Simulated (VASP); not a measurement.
# GaP (R3m) in VASP: notebook

The runs below take GaP through single point, with r2SCAN, PBE.

Everything below comes from runs of VASP 6.6.1. Logs are shortened: lines on timing, memory, paths and dates and some standing lists are left out, and cuts for length are marked.

## 1. The cell of the first run

The structure is trigonal, space group R3m (No. 160). The conventional cell has a = 3.739 Å, b = 3.739 Å, c = 9.569 Å, α = 90.00°, β = 90.00°, γ = 120.00°. Ga (site symmetry 3m) has 4 P at 2.32 to 2.35 Å within 3.1 Å. P (site symmetry 3m) has 4 Ga at 2.32 to 2.35 Å within 3.1 Å.

## 2. Single point, r2SCAN, non-collinear spin, zero start, spin-orbit coupling (epitaxial 111 strain -3.0%)

File POSCAR:

```
GaP
1.0
    0.0791212476      2.7227585564      2.7227585564
    2.7227585564      0.0791212476      2.7227585564
    2.7227585564      2.7227585564      0.0791212476
Ga P
1 1
Direct
    0.0020632664      0.0020632664      0.0020632664
    0.2479367336      0.2479367336      0.2479367336
```

File INCAR.step1:

```
PREC = Accurate
ENCUT = 520
ISMEAR = -1
SIGMA = 0.02
LREAL = False
LASPH = True
NELM = 150
MAGMOM = 0 0 0 0 0 0
LSORBIT = True
GGA_COMPAT = False
NBANDS = 30
GGA = PE
ALGO = Normal
EDIFF = 1E-4
LWAVE = True
LCHARG = False
```

File INCAR.step2:

```
PREC = Accurate
ENCUT = 520
EDIFF = 1E-7
ISMEAR = -1
SIGMA = 0.02
LREAL = False
LASPH = True
NELM = 150
ALGO = Normal
ISIF = 2
LWAVE = False
LCHARG = False
MAGMOM = 0 0 0 0 0 0
LORBIT = 11
LSORBIT = True
GGA_COMPAT = False
LORBMOM = True
METAGGA = R2SCAN
LMIXTAU = True
NBANDS = 30
ISTART = 1
```

File KPOINTS:

```
Automatic mesh
0
Gamma
  8 8 8
```

Potentials or basis: VASP PAW PBE potentials, release 64 (Ga_d, P).

The run is started by

```bash
$ cat potpaw_PBE.64/Ga_d/POTCAR potpaw_PBE.64/P/POTCAR > POTCAR
$ cp INCAR.step1 INCAR
$ mpirun -np 1 vasp_ncl > vasp.out
$ cp INCAR.step2 INCAR
$ mpirun -np 1 vasp_ncl > vasp.out
```

OUTCAR:

```text
PREC = Accurate
   ENCUT = 520
   EDIFF = 1E-7
   ISMEAR = -1
   LREAL = False
   LASPH = True
   NELM = 150
   ISIF = 2
   LORBIT = 11
   LSORBIT = True
   METAGGA = R2SCAN
   ISTART = 1

 ion  position               nearest neighbor table
   1  0.002  0.002  0.002-   2 2.32   2 2.32   2 2.32   2 2.35
   2  0.248  0.248  0.248-   1 2.32   1 2.32   1 2.32   1 2.35

  LATTYP: Found a trigonal (rhomboedric) cell.
 ALAT       =     3.8513748824
 COS(alpha) =     0.5288359381

  Lattice vectors:

 A1 = (   0.0791212476,   2.7227585564,   2.7227585564)
 A2 = (   2.7227585564,   0.0791212476,   2.7227585564)
 A3 = (   2.7227585564,   2.7227585564,   0.0791212476)

Analysis of symmetry for initial positions (statically):
=====================================================================
 Subroutine PRICEL returns:
 Original cell was already a primitive cell.

 Routine SETGRP: Setting up the symmetry group for a
 trigonal (rhombohedral) supercell.

 Subroutine GETGRP returns: Found  6 space group operations
 (whereof  6 operations were pure point group operations)
 out of a pool of 12 trial point group operations.

The static configuration has the point symmetry C_3v.

Analysis of symmetry for dynamics (positions and initial velocities):
=====================================================================
 Subroutine PRICEL returns:
 Original cell was already a primitive cell.

 Routine SETGRP: Setting up the symmetry group for a
 trigonal (rhombohedral) supercell.

 Subroutine GETGRP returns: Found  6 space group operations
 (whereof  6 operations were pure point group operations)
 out of a pool of 12 trial point group operations.

The dynamic configuration has the point symmetry C_3v.

Analysis of structural, dynamic, and magnetic symmetry:
=====================================================================
 Subroutine PRICEL returns:
 Original cell was already a primitive cell.

 Routine SETGRP: Setting up the symmetry group for a
 trigonal (rhombohedral) supercell.

 Subroutine GETGRP returns: Found  6 space group operations
 (whereof  6 operations were pure point group operations)
 out of a pool of 12 trial point group operations.

The overall configuration has the point symmetry C_3v.

 Subroutine INISYM returns: Found  6 space group operations
 (whereof  6 operations are pure point group operations),
 and found     1 'primitive' translations

----------------------------------------------------------------------------------------

                                     Primitive cell

  volume of cell :      38.6107

  direct lattice vectors                    reciprocal lattice vectors
     0.079121248  2.722758556  2.722758556    -0.191842036  0.186424679  0.186424679
     2.722758556  0.079121248  2.722758556     0.186424679 -0.191842036  0.186424679
     2.722758556  2.722758556  0.079121248     0.186424679  0.186424679 -0.191842036

  length of vectors
     3.851374882  3.851374882  3.851374882     0.326054733  0.326054733  0.326054733

  position of ions in fractional coordinates (direct lattice)
     0.002063266  0.002063266  0.002063266
     0.247936734  0.247936734  0.247936734

  ion indices of the primitive-cell ions
   primitive index   ion index
                 1           1
                 2           2

----------------------------------------------------------------------------------------

 KPOINTS: Automatic mesh

Automatic generation of k-mesh.
 Grid dimensions read from file:
 generate k-points for:    8    8    8

 Generating k-lattice:

  Cartesian coordinates                     Fractional coordinates (reciprocal lattice)
    -0.023980254  0.023303085  0.023303085     0.125000000  0.000000000 -0.000000000
     0.023303085 -0.023980254  0.023303085     0.000000000  0.125000000 -0.000000000
     0.023303085  0.023303085 -0.023980254     0.000000000  0.000000000  0.125000000

  Length of vectors
     0.040756842  0.040756842  0.040756842

  Shift w.r.t. Gamma in fractional coordinates (k-lattice)
     0.000000000  0.000000000  0.000000000

 Subroutine IBZKPT returns following result:
 ===========================================

 Found    120 irreducible k-points:

 Following reciprocal coordinates:
            Coordinates               Weight
  0.000000  0.000000  0.000000      1.000000
  0.125000  0.000000  0.000000      3.000000
 -0.125000 -0.000000 -0.000000      3.000000
  0.250000  0.000000  0.000000      3.000000
 -0.250000 -0.000000 -0.000000      3.000000
  0.375000  0.000000  0.000000      3.000000
[... 16 lines left out ...]
 -0.250000 -0.250000 -0.000000      3.000000
  0.375000  0.250000  0.000000      6.000000
 [... further k-points ...]
   k-points           NKPTS =    120   k-points in BZ     NKDIM =    120   number of bands    NBANDS=     30
   number of dos      NEDOS =    301   number of ions     NIONS =      2
   total plane-waves  NPLWV =  27000
   dimension x,y,z NGX =    30 NGY =   30 NGZ =   30
[... 24 lines left out ...]
   PSTRESS=    0.0 pullay stress
   NELECT =      18.0000    total number of electrons
   NUPDOWN=      -1.0000    fix difference up-down
   EMIN   =  10.00;   EMAX   =-10.00  energy-range for DOS
   EFERMI =   0.00;   METHOD = LEGACY
   ISMEAR =    -1;   SIGMA  =   0.02  broadening in eV -4-tet -1-fermi 0-gaus
   EFERMI_NEDOS =   21; number of points for ismear=-14 and -15
   IALGO  =     38    algorithm
   IMIX   =      4    mixing-type and parameters
     AMIX     =   0.40;   BMIX     =  1.00
     AMIX_MAG =   1.60;   BMIX_MAG =  1.00
  volume/ion in A,a.u.               =      19.31       130.28
  Fermi-wavevector in a.u.,A,eV,Ry     =   1.269394  2.398807 21.923902  1.611361
  Thomas-Fermi vector in A             =   2.402438
   LORBIT       =     11    0 simple, 1 ext, 2 COOP (PROOUT), +10 PAW based schemes
   METAGGA = R2SCAN    functional components
   LHFCALC =     F    Hartree Fock is set to
   AEXX    =    0.0000 exact exchange contribution
   IVDW    =     0    specifies the selected vdW correction
   LEPSILON=     F    determine dielectric tensor
   LRPA    =     F    only Hartree local field effects (RPA)
  energy-cutoff  :      520.00
  volume of cell :       38.61
 maximum number of plane-waves:      2104
 NGX is ok and might be reduce to    30
   NGX = 15   NGY = 15   NGZ = 15

 number of electron      18.0000003 magnetization       0.0000000      0.0000000      0.0000000

 number of electron      18.0000003 magnetization      -0.0000000     -0.0000000      0.0000000

 number of electron      18.0000003 magnetization       0.0000000     -0.0000000      0.0000000

 Free energy of the ion-electron system (eV)
  ---------------------------------------------------
  ext. energy  EPLUGINS =         0.00000000
  ---------------------------------------------------
  free energy    TOTEN  =       -21.41857354 eV

  energy without entropy =      -21.41857354  energy(sigma->0) =      -21.41857354

 E-fermi :   5.4858     XC(G=0): -10.7835

 val. band max:        5.1336200026   @ k =   0.0000   0.0000   0.0000
 cond. band min:       6.6069045993   @ k =   0.5000   0.5000   0.0000
 fundamental gap:      1.4732845967
 Fermi energy:         5.4858142133

 k-point     1 :       0.0000    0.0000    0.0000
  band No.  band energies     occupation
      1     -10.3468      1.00000
      2     -10.3468      1.00000
      3     -10.3449      1.00000
      4     -10.3449      1.00000
      5      -9.9345      1.00000
      6      -9.9345      1.00000
[... 781 lines left out ...]
     29      17.1583      0.00000
     30      17.1683      0.00000

 [... further k-points ...]
[... 5 lines left out ...]
  --------------------------------------------------------------------------------------
  -------------------------------------------------------------------------------------
  Total        1.1169958      1.1169958      1.1169958     -0.5640401     -0.5640401     -0.5640401
  in kB       46.3505114     46.3505114     46.3505114    -23.4052341    -23.4052341    -23.4052341
  external PRESSURE =      46.3505114 kB  Pullay stress =       0.0000000 kB

 VOLUME and BASIS-vectors are now :
 -----------------------------------------------------------------------------
  energy-cutoff  :      520.00
  volume of cell :       38.61
      direct lattice vectors                 reciprocal lattice vectors
     0.079121248  2.722758556  2.722758556    -0.191842036  0.186424679  0.186424679
     2.722758556  0.079121248  2.722758556     0.186424679 -0.191842036  0.186424679
     2.722758556  2.722758556  0.079121248     0.186424679  0.186424679 -0.191842036

 POSITION                                       TOTAL-FORCE (eV/Angst)
 -----------------------------------------------------------------------------------
      0.01140      0.01140      0.01140         0.003290      0.003290      0.003290
      1.36976      1.36976      1.36976        -0.003290     -0.003290     -0.003290
 -----------------------------------------------------------------------------------
    total drift:                                0.002427      0.002427      0.002427

  FREE ENERGIE OF THE ION-ELECTRON SYSTEM (eV)
  ---------------------------------------------------
  free  energy   TOTEN  =       -21.4185735353 eV

  energy  without entropy=      -21.4185735352  energy(sigma->0) =      -21.41857354

 orbital moment (x)

 # of ion     p       d       tot
 ----------------------------------------
  1        -0.000   0.000   0.000
  2         0.000   0.000   0.000
 ----------------------------------------
            0.000   0.000   0.000

 orbital moment (y)

 # of ion     p       d       tot
 ----------------------------------------
  1         0.000  -0.000   0.000
  2        -0.000   0.000  -0.000
 ----------------------------------------
            0.000  -0.000  -0.000

 orbital moment (z)

 # of ion     p       d       tot
 ----------------------------------------
  1         0.000  -0.000  -0.000
  2         0.000   0.000   0.000
 ----------------------------------------
            0.000  -0.000  -0.000

 Spin-Orbit-Coupling matrix elements

 Ion:    1  E_soc:     -0.0115453
 l=   1
     0.0000000    -0.0010910    -0.0010910
    -0.0010910     0.0000000    -0.0010910
    -0.0010910    -0.0010910     0.0000000
 l=   2
     0.0000000    -0.0001702     0.0000000    -0.0001702    -0.0006630
    -0.0001702     0.0000000    -0.0004972    -0.0001702    -0.0001657
     0.0000000    -0.0004972     0.0000000    -0.0004972     0.0000000
    -0.0001702    -0.0001702    -0.0004972     0.0000000    -0.0001657
    -0.0006630    -0.0001657     0.0000000    -0.0001657     0.0000000
 l=   3
     0.0000000     0.0000000     0.0000000     0.0000000     0.0000000     0.0000000     0.0000000
     0.0000000     0.0000000     0.0000000     0.0000000     0.0000000     0.0000000     0.0000000
     0.0000000     0.0000000     0.0000000     0.0000000     0.0000000     0.0000000     0.0000000
     0.0000000     0.0000000     0.0000000     0.0000000     0.0000000     0.0000000     0.0000000
     0.0000000     0.0000000     0.0000000     0.0000000     0.0000000     0.0000000     0.0000000
     0.0000000     0.0000000     0.0000000     0.0000000     0.0000000     0.0000000     0.0000000
     0.0000000     0.0000000     0.0000000     0.0000000     0.0000000     0.0000000     0.0000000

 Ion:    2  E_soc:     -0.0008307
 l=   1
     0.0000000    -0.0001385    -0.0001385
    -0.0001385     0.0000000    -0.0001385
    -0.0001385    -0.0001385     0.0000000
 l=   2
     0.0000000     0.0000000     0.0000000     0.0000000     0.0000000
     0.0000000     0.0000000     0.0000000     0.0000000     0.0000000
     0.0000000     0.0000000     0.0000000     0.0000000     0.0000000
     0.0000000     0.0000000     0.0000000     0.0000000     0.0000000
     0.0000000     0.0000000     0.0000000     0.0000000     0.0000000
 l=   3
     0.0000000     0.0000000     0.0000000     0.0000000     0.0000000     0.0000000     0.0000000
     0.0000000     0.0000000     0.0000000     0.0000000     0.0000000     0.0000000     0.0000000
     0.0000000     0.0000000     0.0000000     0.0000000     0.0000000     0.0000000     0.0000000
     0.0000000     0.0000000     0.0000000     0.0000000     0.0000000     0.0000000     0.0000000
     0.0000000     0.0000000     0.0000000     0.0000000     0.0000000     0.0000000     0.0000000
     0.0000000     0.0000000     0.0000000     0.0000000     0.0000000     0.0000000     0.0000000
     0.0000000     0.0000000     0.0000000     0.0000000     0.0000000     0.0000000     0.0000000

 total charge

# of ion       s       p       d       tot
------------------------------------------
    1        0.837   0.899  10.029  11.765
    2        1.007   1.572   0.000   2.579
--------------------------------------------------
tot          1.844   2.471  10.029  14.344

 magnetization (x)

# of ion       s       p       d       tot
------------------------------------------
    1        0.000   0.000   0.000   0.000
    2        0.000   0.000   0.000   0.000
--------------------------------------------------
tot          0.000   0.000   0.000   0.000

 magnetization (y)

# of ion       s       p       d       tot
------------------------------------------
    1        0.000   0.000   0.000   0.000
    2        0.000  -0.000   0.000  -0.000
--------------------------------------------------
tot          0.000  -0.000   0.000  -0.000

 magnetization (z)

# of ion       s       p       d       tot
------------------------------------------
    1        0.000  -0.000   0.000  -0.000
    2       -0.000   0.000   0.000   0.000
--------------------------------------------------
tot         -0.000   0.000   0.000  -0.000
```

It took 34 min on 1 thread of Intel Xeon Platinum 8259CL at 2.50GHz (Skylake/Cascade Lake), shared host; peak memory 0.45 GiB.

What came out:

```yaml
Free_energy: -21.4186 eV
Pressure: 4.6 GPa
Largest_force: 0.006 eV/Å
Net_moment: 0.00 μB per cell
Valence_electrons_inside_the_program's_atomic_spheres: Ga 11.77; P 2.58
```

Forces in eV/Å, atoms in the order of the input:
```
Ga   0.003  0.003  0.003
P   -0.003 -0.003 -0.003
```

Moments on the atoms (μB; x, y, z):
```
Ga  0.00 0.00 0.00
P   0.00 0.00 0.00
```

Caveat: the cell differs from its parent crystal (epitaxial 111 strain -3.0%); the cell stands under pressure; the PAW data sets were made with another functional, which shifts forces and pressure a little.

(Part 1 of 2 ends here.)
